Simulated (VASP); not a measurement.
# AlGa2 (P-3m1) in VASP: notebook

AlGa2 is run at these levels: PBE; tasks: single point, relaxation of cell and atoms.

Everything below comes from runs of VASP 6.6.1. Logs are shortened: lines on timing, memory, paths and dates and some standing lists are left out, and cuts for length are marked.

## 1. The cell of the first run

Symmetry: P-3m1, No. 164, trigonal system. The conventional cell has a = 4.754 Å, b = 4.754 Å, c = 2.808 Å, α = 90.00°, β = 90.00°, γ = 120.00°. Within 3.7 Å of Al (site symmetry -3m) lie 2 Al at 2.81 Å and 12 Ga at 2.95 to 3.24 Å. Ga (site symmetry 3m) has 8 Ga at 2.81 to 3.50 Å and 6 Al at 2.95 to 3.24 Å within 3.7 Å.

The cell was generated, and may not be a known phase.

## 2. Single point, PBE

INCAR

```
PREC = Accurate ; ENCUT = 520
EDIFF = 1E-7 ; ISMEAR = 0
SIGMA = 0.1 ; LREAL = False
LASPH = True ; NELM = 80
ALGO = Fast ; ISIF = 2
LWAVE = False ; LCHARG = False
GGA = PE ; NBANDS = 22
```

KPOINTS

```
regular mesh
0
Gamma
  12 12 16
```

POSCAR

```
AlGa2
1.0
    4.7537098954      0.0000000000      0.0000000000
   -2.3768549477      4.1168335317      0.0000000000
    0.0000000000      0.0000000000      2.8081665938
Al Ga
1 2
Direct
    0.0000000000      0.0000000000      0.0000000000
    0.3333333333      0.6666666667      0.3878853135
    0.6666666667      0.3333333333      0.6121146865
```

Potentials or basis: VASP PAW PBE potentials, release 64 (Al, Ga_d).

Started as:

```
cat potpaw_PBE.64/Al/POTCAR potpaw_PBE.64/Ga_d/POTCAR > POTCAR
mpirun -np 1 vasp_std > vasp.out
```

OUTCAR:

```text
PREC = Accurate
   ENCUT = 520
   EDIFF = 1E-7
   ISMEAR = 0
   LREAL = False
   LASPH = True
   NELM = 80
   ISIF = 2
   GGA = PE

 ion  position               nearest neighbor table
   1  0.000  0.000  0.000-   2 2.95   3 2.95   3 2.95   2 2.95   3 2.95   2 2.95
   2  0.333  0.667  0.388-   3 2.82   3 2.82   3 2.82   1 2.95   1 2.95   1 2.95
   3  0.667  0.333  0.612-   2 2.82   2 2.82   2 2.82   1 2.95   1 2.95   1 2.95

  LATTYP: Found a hexagonal cell.
 ALAT       =     4.7537098954
 C/A-ratio  =     0.5907315877

  Lattice vectors:

 A1 = (   4.7537098954,   0.0000000000,   0.0000000000)
 A2 = (  -2.3768549477,   4.1168335317,   0.0000000000)
 A3 = (   0.0000000000,   0.0000000000,   2.8081665938)

Analysis of symmetry for initial positions (statically):
=====================================================================
 Subroutine PRICEL returns:
 Original cell was already a primitive cell.

 Routine SETGRP: Setting up the symmetry group for a
 hexagonal supercell.

 Subroutine GETGRP returns: Found 12 space group operations
 (whereof 12 operations were pure point group operations)
 out of a pool of 24 trial point group operations.

The static configuration has the point symmetry D_3d.

Analysis of symmetry for dynamics (positions and initial velocities):
=====================================================================
 Subroutine PRICEL returns:
 Original cell was already a primitive cell.

 Routine SETGRP: Setting up the symmetry group for a
 hexagonal supercell.

 Subroutine GETGRP returns: Found 12 space group operations
 (whereof 12 operations were pure point group operations)
 out of a pool of 24 trial point group operations.

The dynamic configuration has the point symmetry D_3d.

 Subroutine INISYM returns: Found 12 space group operations
 (whereof 12 operations are pure point group operations),
 and found     1 'primitive' translations

----------------------------------------------------------------------------------------

                                     Primitive cell

  volume of cell :      54.9565

  direct lattice vectors                    reciprocal lattice vectors
     4.753709895  0.000000000  0.000000000     0.210362017  0.121452567  0.000000000
    -2.376854948  4.116833532  0.000000000     0.000000000  0.242905134  0.000000000
     0.000000000  0.000000000  2.808166594     0.000000000  0.000000000  0.356104229

  length of vectors
     4.753709895  4.753709895  2.808166594     0.242905134  0.242905134  0.356104229

  position of ions in fractional coordinates (direct lattice)
     0.000000000  0.000000000  0.000000000
     0.333333333  0.666666667  0.387885313
     0.666666667  0.333333333  0.612114687

  ion indices of the primitive-cell ions
   primitive index   ion index
                 1           1
                 2           2
                 3           3

----------------------------------------------------------------------------------------

 KPOINTS: regular mesh

Automatic generation of k-mesh.
 Grid dimensions read from file:
 generate k-points for:   12   12   16

 Generating k-lattice:

  Cartesian coordinates                     Fractional coordinates (reciprocal lattice)
     0.017530168  0.010121047  0.000000000     0.083333333  0.000000000  0.000000000
     0.000000000  0.020242094  0.000000000     0.000000000  0.083333333  0.000000000
     0.000000000  0.000000000  0.022256514     0.000000000  0.000000000  0.062500000

  Length of vectors
     0.020242094  0.020242094  0.022256514

  Shift w.r.t. Gamma in fractional coordinates (k-lattice)
     0.000000000  0.000000000  0.000000000

 Subroutine IBZKPT returns following result:
 ===========================================

 Found    255 irreducible k-points:

 Following reciprocal coordinates:
            Coordinates               Weight
  0.000000  0.000000  0.000000      1.000000
  0.083333  0.000000  0.000000      6.000000
  0.166667  0.000000  0.000000      6.000000
  0.250000  0.000000  0.000000      6.000000
  0.333333  0.000000  0.000000      6.000000
  0.416667  0.000000  0.000000      6.000000
[... 16 lines left out ...]
  0.166667  0.000000  0.062500      6.000000
  0.000000  0.166667  0.062500      6.000000
 [... further k-points ...]
   k-points           NKPTS =    255   k-points in BZ     NKDIM =    255   number of bands    NBANDS=     22
   number of dos      NEDOS =    301   number of ions     NIONS =      3
   total plane-waves  NPLWV =  31104
   dimension x,y,z NGX =    36 NGY =   36 NGZ =   24
   dimension x,y,z NGXF=    72 NGYF=   72 NGZF=   48
   ions per type =               1   2
   NGX,Y,Z   is equivalent  to a cutoff of  12.59, 12.59, 14.21 a.u.
   NGXF,Y,Z  is equivalent  to a cutoff of  25.18, 25.18, 28.42 a.u.
 SYSTEM =  unknown system
   PREC   = accura    normal or accurate (medium, high low for compatibility)
   ISTART =      0    job   : 0-new  1-cont  2-samecut
   ICHARG =      2    charge: 1-file 2-atom 10-const
   ISPIN  =      1    spin polarized calculation?
   LNONCOLLINEAR =      F non collinear calculations
   LSORBIT =      F    spin-orbit coupling
   LASPH  =      T    aspherical Exc in radial PAW
   ENCUT  =  520.0 eV  38.22 Ry    6.18 a.u.   8.84  8.84  5.22*2*pi/ulx,y,z
   NELM   =     80;   NELMIN=  2; NELMDL= -5     # of ELM steps
   EDIFF  = 0.1E-06   stopping-criterion for ELM
   LREAL  =      F    real-space projection
   EDIFFG = 0.1E-05   stopping-criterion for IOM
   NSW    =      0    number of steps for IOM
   IBRION =     -1    ionic relax: 0-MD 1-quasi-New 2-CG
   NFREE  =      0    steps in history (QN), initial steepest desc. (CG)
   ISIF   =      2    stress and relaxation
   ISYM   =      2    0-nonsym 1-usesym 2-fastsym
   POTIM  = 0.5000    time-step for ionic-motion
   TEBEG  =    0.0;   TEEND  =   0.0 temperature during run
   PSTRESS=    0.0 pullay stress
   NELECT =      29.0000    total number of electrons
   NUPDOWN=      -1.0000    fix difference up-down
   EMIN   =  10.00;   EMAX   =-10.00  energy-range for DOS
   EFERMI =   0.00;   METHOD = LEGACY
   ISMEAR =     0;   SIGMA  =   0.10  broadening in eV -4-tet -1-fermi 0-gaus
   EFERMI_NEDOS =   21; number of points for ismear=-14 and -15
   IALGO  =     68    algorithm
   IMIX   =      4    mixing-type and parameters
     AMIX     =   0.40;   BMIX     =  1.00
     AMIX_MAG =   1.60;   BMIX_MAG =  1.00
  volume/ion in A,a.u.               =      18.32       123.62
  Fermi-wavevector in a.u.,A,eV,Ry     =   1.322923  2.499962 23.811898  1.750125
  Thomas-Fermi vector in A             =   2.452569
   LORBIT       =      0    0 simple, 1 ext, 2 COOP (PROOUT), +10 PAW based schemes
   GGA     = PE    functional components
   LHFCALC =     F    Hartree Fock is set to
   AEXX    =    0.0000 exact exchange contribution
   IVDW    =     0    specifies the selected vdW correction
   LEPSILON=     F    determine dielectric tensor
   LRPA    =     F    only Hartree local field effects (RPA)
 non-spin polarized calculation
 RMM-DIIS sequential band-by-band and
 Gauss-broadening in eV      SIGMA  =   0.10
  energy-cutoff  :      520.00
  volume of cell :       54.96
 maximum number of plane-waves:      1504
   NGX = 17   NGY = 17   NGZ = 11

 number of electron      29.0000006 magnetization

 Free energy of the ion-electron system (eV)
  ---------------------------------------------------
  ext. energy  EPLUGINS =         0.00000000
  ---------------------------------------------------
  free energy    TOTEN  =        -9.31213636 eV

  energy without entropy =       -9.30645173  energy(sigma->0) =       -9.30929404

 E-fermi :   6.2334     XC(G=0): -10.7214

 val. band max:        6.2303085760   @ k =   0.0000   0.0000   0.3125
 cond. band min:       6.2416279191   @ k =   0.3333   0.0833   0.5000
 fundamental gap:      0.0113193430
 Fermi energy:         6.2333823636

 k-point     1 :       0.0000    0.0000    0.0000
  band No.  band energies     occupation
      1      -8.8145      2.00000
      2      -8.7789      2.00000
      3      -8.6740      2.00000
      4      -8.6740      2.00000
      5      -8.6217      2.00000
      6      -8.6217      2.00000
[... 14 lines left out ...]
     21      18.9209      0.00000
     22      19.9223      0.00000

 k-point     2 :       0.0833    0.0000    0.0000
  band No.  band energies     occupation
      1      -8.8144      2.00000
      2      -8.7807      2.00000
      3      -8.6829      2.00000
      4      -8.6793      2.00000
      5      -8.6147      2.00000
      6      -8.6115      2.00000
[... 14 lines left out ...]
     21      18.4490      0.00000
     22      19.6429      0.00000

 k-point     3 :       0.1667    0.0000    0.0000
  band No.  band energies     occupation
      1      -8.8140      2.00000
      2      -8.7853      2.00000
      3      -8.6990      2.00000
      4      -8.6903      2.00000
      5      -8.5989      2.00000
      6      -8.5921      2.00000
[... 14 lines left out ...]
     21      17.2290      0.00000
     22      19.0163      0.00000

 k-point     4 :       0.2500    0.0000    0.0000
  band No.  band energies     occupation
      1      -8.8135      2.00000
      2      -8.7916      2.00000
      3      -8.7141      2.00000
      4      -8.7018      2.00000
      5      -8.5804      2.00000
      6      -8.5733      2.00000
[... 14 lines left out ...]
     21      15.7061      0.00000
     22      18.2935      0.00000

 k-point     5 :       0.3333    0.0000    0.0000
  band No.  band energies     occupation
      1      -8.8128      2.00000
      2      -8.7980      2.00000
      3      -8.7256      2.00000
      4      -8.7115      2.00000
      5      -8.5622      2.00000
      6      -8.5596      2.00000
[... 14 lines left out ...]
     21      15.1041      0.00000
     22      17.5779      0.00000

 k-point     6 :       0.4167    0.0000    0.0000
  band No.  band energies     occupation
      1      -8.8117      2.00000
      2      -8.8031      2.00000
      3      -8.7327      2.00000
      4      -8.7180      2.00000
      5      -8.5522      2.00000
      6      -8.5469      2.00000
[... 14 lines left out ...]
     21      15.3234      0.00000
     22      16.9528      0.00000

 k-point     7 :       0.5000    0.0000    0.0000
  band No.  band energies     occupation
      1      -8.8109      2.00000
      2      -8.8054      2.00000
      3      -8.7351      2.00000
      4      -8.7203      2.00000
      5      -8.5500      2.00000
      6      -8.5398      2.00000
[... 324 lines left out ...]
      6      -8.6237      2.00000
[... 14 lines left out ...]
     21      18.7452      0.00000
     22      18.7497      0.00000

 k-point    21 :       0.0833    0.0000    0.0625
  band No.  band energies     occupation
      1      -8.8041      2.00000
      2      -8.7658      2.00000
      3      -8.6851      2.00000
      4      -8.6780      2.00000
      5      -8.6181      2.00000
      6      -8.6128      2.00000
[... 14 lines left out ...]
     21      18.1585      0.00000
     22      18.5236      0.00000

 k-point    22 :       0.0000    0.0833    0.0625
  band No.  band energies     occupation
      1      -8.8041      2.00000
      2      -8.7659      2.00000
      3      -8.6819      2.00000
      4      -8.6813      2.00000
      5      -8.6155      2.00000
      6      -8.6152      2.00000
[... 14 lines left out ...]
     21      18.3672      0.00000
     22      18.5371      0.00000

 k-point    23 :       0.1667    0.0000    0.0625
  band No.  band energies     occupation
      1      -8.8037      2.00000
      2      -8.7711      2.00000
      3      -8.7010      2.00000
      4      -8.6877      2.00000
      5      -8.6020      2.00000
      6      -8.5942      2.00000
[... 14 lines left out ...]
     21      17.0500      0.00000
     22      17.9115      0.00000

 k-point    24 :       0.0000    0.1667    0.0625
  band No.  band energies     occupation
      1      -8.8037      2.00000
      2      -8.7717      2.00000
      3      -8.6973      2.00000
      4      -8.6910      2.00000
      5      -8.6000      2.00000
      6      -8.5966      2.00000
[... 14 lines left out ...]
     21      17.3712      0.00000
     22      17.6560      0.00000

 [... further k-points ...]

------------------------ aborting loop because EDIFF is reached ----------------------------------------

  FORCE on cell =-STRESS in cart. coord.  units (eV):
  Direction    XX          YY          ZZ          XY          YZ          ZX
  --------------------------------------------------------------------------------------
  -------------------------------------------------------------------------------------
  Total        0.0181942      0.0181942      0.0238689      0.0000000      0.0000000      0.0000000
  in kB        0.5304246      0.5304246      0.6958643      0.0000000      0.0000000      0.0000000
  external PRESSURE =       0.5855711 kB  Pullay stress =       0.0000000 kB

 VOLUME and BASIS-vectors are now :
 -----------------------------------------------------------------------------
  energy-cutoff  :      520.00
  volume of cell :       54.96
      direct lattice vectors                 reciprocal lattice vectors
     4.753709895  0.000000000  0.000000000     0.210362017  0.121452567  0.000000000
    -2.376854948  4.116833532  0.000000000     0.000000000  0.242905134  0.000000000
     0.000000000  0.000000000  2.808166594     0.000000000  0.000000000  0.356104229

 POSITION                                       TOTAL-FORCE (eV/Angst)
 -----------------------------------------------------------------------------------
      0.00000      0.00000      0.00000         0.000000     -0.000000      0.000000
     -0.00000      2.74456      1.08925        -0.000000      0.000000      0.003962
      2.37685      1.37228      1.71892        -0.000000     -0.000000     -0.003962
 -----------------------------------------------------------------------------------
    total drift:                               -0.000000      0.000000     -0.000000

  FREE ENERGIE OF THE ION-ELECTRON SYSTEM (eV)
  ---------------------------------------------------
  free  energy   TOTEN  =        -9.3121363565 eV

  energy  without entropy=       -9.3064517267  energy(sigma->0) =       -9.30929404
```

Wall time 10 min (1 thread of AMD EPYC 9755, shared host); peak memory 0.34 GiB.

Results:

```yaml
Free_energy: -9.3121 eV
Pressure: 0.1 GPa
Largest_force: 0.004 eV/Å
Band_gap_on_the_k_mesh: zero (an odd number of electrons rules out a gap without spin polarisation)
```

Forces in eV/Å, atoms in the order of the input:
```
Al   0.000  0.000  0.000
Ga   0.000  0.000  0.004
Ga   0.000  0.000 -0.004
```

Levels at points of the mesh, in eV from the Fermi level:
```tsv
k point	band 10	band 11	band 12	band 13	band 14	band 15	band 16	band 17	band 18	band 19
(0.00, 0.00, 0.00)	-14.74	-11.05	-3.11	-2.21	-1.86	-1.86	-1.49	-1.49	7.56	8.11
(0.50, 0.00, 0.00)	-14.73	-9.03	-8.57	-4.41	-4.01	4.09	4.11	4.52	5.29	7.32
(0.00, 0.00, 0.50)	-14.64	-6.60	-5.72	1.40	1.52	1.60	1.69	1.69	2.87	2.87
(0.50, 0.00, 0.50)	-14.65	-4.67	-4.25	-3.65	-3.17	-0.13	0.12	0.45	1.57	7.07
```

## 3. Relaxation of cell and atoms, PBE

This run uses another cell than the first one, of 18.18 Å³/atom.

INCAR

```
ALGO     = Fast           # electronic algorithm
EDIFF    = 1E-6           # SCF threshold, eV
EDIFFG   = -0.01          # ionic threshold
ENCUT    = 600            # plane-wave cutoff, eV
GGA      = PE             # functional
IBRION   = 2              # ionic algorithm
ISIF     = 3              # what is computed and relaxed
ISMEAR   = 0              # smearing method
LASPH    = T              # aspherical terms in the spheres
LCHARG   = F              # write CHGCAR
LREAL    = F              # projectors in reciprocal space
LWAVE    = F              # write WAVECAR
NELM     = 100            # most SCF steps
NSW      = 100            # ionic steps
PREC     = Accurate       # precision mode
SIGMA    = 0.1            # smearing width, eV
```

KPOINTS

```
k-points
0
Gamma
  12 12 16
```

POSCAR

```
AlGa2
1.0
    4.6821024974      0.0000000000      0.0000000000
   -2.3410512487      4.0548197059      0.0000000000
    0.0000000000      0.0000000000      2.8731992209
Al Ga
1 2
Direct
    0.0000000000      0.0000000000      0.0000000000
    0.3333333333      0.6666666667      0.4143011292
    0.6666666667      0.3333333333      0.5856988708
```

Potentials or basis: VASP PAW PBE potentials, release 64 (Al, Ga_d).

Started as:

```
cat potpaw_PBE.64/Al/POTCAR potpaw_PBE.64/Ga_d/POTCAR > POTCAR
mpirun -np 1 vasp_std > vasp.out
```

Wall time 52 min (1 thread of AMD EPYC 9755, shared host); peak memory 0.38 GiB.

Results (log left out):

```
Free energy                           : -9.3121 eV
Relaxed volume                        : 18.32 Å³/atom
Relaxed cell                          : a = 4.762 Å, b = 4.762 Å, c = 2.798 Å, α = 90.00°, β = 90.00°, γ = 120.00°
Space group after relaxing (to 0.1 Å) : P-3m1 (No. 164)
Energy gained by relaxing             : 1.1 meV/atom
Ionic steps                           : 12
Pressure after relaxing               : -0.1 GPa
Largest force after relaxing          : 0.004 eV/Å
Band gap on the k mesh                : zero (an odd number of electrons rules out a gap without spin polarisation)
```

Forces on the atoms (eV/Å):
```
Al   0.000  0.000  0.000
Ga   0.000  0.000  0.004
Ga   0.000  0.000 -0.004
```

Step by step:
```csv
step,energy change (eV),largest force (eV/Å),pressure (GPa),volume (Å³)
1,0.0000,0.0182,0.14,54.55
2,-0.0003,0.0139,0.01,54.67
3,-0.0004,0.0111,-0.15,54.73
4,-0.0006,0.0088,-0.02,54.86
5,-0.0007,0.0110,-0.34,55.10
6,-0.0008,0.0100,-0.31,55.11
7,-0.0012,0.0069,-0.38,55.14
8,-0.0017,0.0041,-0.34,55.18
9,-0.0028,0.0017,-0.38,55.27
10,0.0061,0.0250,-0.29,55.42
11,-0.0028,0.0036,-0.40,55.28
12,-0.0033,0.0040,-0.06,54.95
```

Final structure:
```cif
data_structure
_symmetry_space_group_name_H-M 'P 1'
_symmetry_Int_Tables_number 1
_cell_length_a 4.7620
_cell_length_b 4.7620
_cell_length_c 2.7981
_cell_angle_alpha 90.000
_cell_angle_beta 90.000
_cell_angle_gamma 120.000
_cell_volume 54.95
loop_
_atom_site_label
_atom_site_type_symbol
_atom_site_fract_x
_atom_site_fract_y
_atom_site_fract_z
_atom_site_occupancy
Al1 Al 0.00000 0.00000 0.00000 1
Ga1 Ga 0.33333 0.66667 0.40863 1
Ga2 Ga 0.66667 0.33333 0.59137 1
```

Levels at points of the mesh, in eV from the Fermi level:
```tsv
k point	band 10	band 11	band 12	band 13	band 14	band 15	band 16	band 17	band 18
(0.00, 0.00, 0.00)	-14.73	-11.06	-3.14	-2.28	-1.89	-1.89	-1.51	-1.51	7.48
(0.50, 0.00, 0.00)	-14.73	-9.04	-8.58	-4.45	-4.03	4.03	4.06	4.49	5.24
(0.00, 0.00, 0.50)	-14.62	-6.62	-5.61	1.38	1.49	1.60	1.68	1.68	2.92
(0.50, 0.00, 0.50)	-14.64	-4.70	-4.29	-3.56	-3.07	-0.16	0.02	0.47	1.73
```

Caveat: the highest band is partly filled, so the run has too few bands.

The gap in the log of VASP goes by the Fermi energy; the results here count the filled bands.